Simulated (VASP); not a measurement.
Set up this calculation in VASP 6.6.1, as the native input.

| Quantity | Value |
| --- | --- |
| Task | single point |
| Functional | PBE |
| Potentials or basis | VASP PAW PBE potentials, release 64 (Si, Sn_d) |
| Cutoff | 500 eV |
| k mesh | 2 × 2 × 4 |
| Occupations | gaussian, width 0.2 eV |
| Spin | no spin polarisation |
| Dipole correction | no |
| Further INCAR settings | ALGO = Normal; EDIFF = 1e-06; NBANDS = 51 |

The structure of Si3Sn2 lies in POSCAR:

```
Si3Sn2
1.0
    8.0759911091      0.0000000000      0.0000000000
    0.0000000000      8.0759911091      0.0000000000
    0.0000000000      0.0000000000      3.2609392960
Si Sn
6 4
Direct
    0.0000000000      0.0000000000      0.0000000000
    0.5000000000      0.5000000000      0.0000000000
    0.1489871660      0.6489871660      0.5000000000
    0.3510128340      0.1489871660      0.5000000000
    0.6489871660      0.8510128340      0.5000000000
    0.8510128340      0.3510128340      0.5000000000
    0.3463056792      0.8463056792      0.0000000000
    0.1536943208      0.3463056792      0.0000000000
    0.8463056792      0.6536943208      0.0000000000
    0.6536943208      0.1536943208      0.0000000000
```

The cell was generated, and may not be a known phase.

These files were run (other wordings do the same):

INCAR

```
SYSTEM = Si3Sn2
  PREC = Accurate
  ENCUT = 500
  EDIFF = 1E-6
  ISMEAR = 0
  SIGMA = 0.2
  LREAL = .False.
  LASPH = .True.
  NELM = 120
  ALGO = Normal
  ISIF = 2
  LWAVE = .False.
  LCHARG = .True.
  GGA = PE
  LELF = .True.
  LVHAR = .True.
  NBANDS = 51
  GGA_COMPAT = .False.
```

KPOINTS

```
Automatic mesh
0
Gamma
  2 2 4
  0 0 0
```

Potentials or basis: VASP PAW PBE potentials, release 64 (Si, Sn_d).

Run with:

```console
$ cat potpaw_PBE.64/Si/POTCAR potpaw_PBE.64/Sn_d/POTCAR > POTCAR
$ mpirun -np 1 vasp_std > vasp.out
```

It gave:

- Pressure: 0.0 GPa
- Largest force: 0.109 eV/Å
- Band gap on the k mesh: zero (bands 40 and 41 overlap by 3.75 eV)

Caveat: the k points lie up to 0.48 Å⁻¹ apart, too coarse for converged energies and pressures of a metal; spin-orbit coupling is left out, which moves the levels of the heavy elements.

Run time: 51 s on 1 thread of Intel Xeon 8481C, on a shared host, peak memory 0.3 GiB.
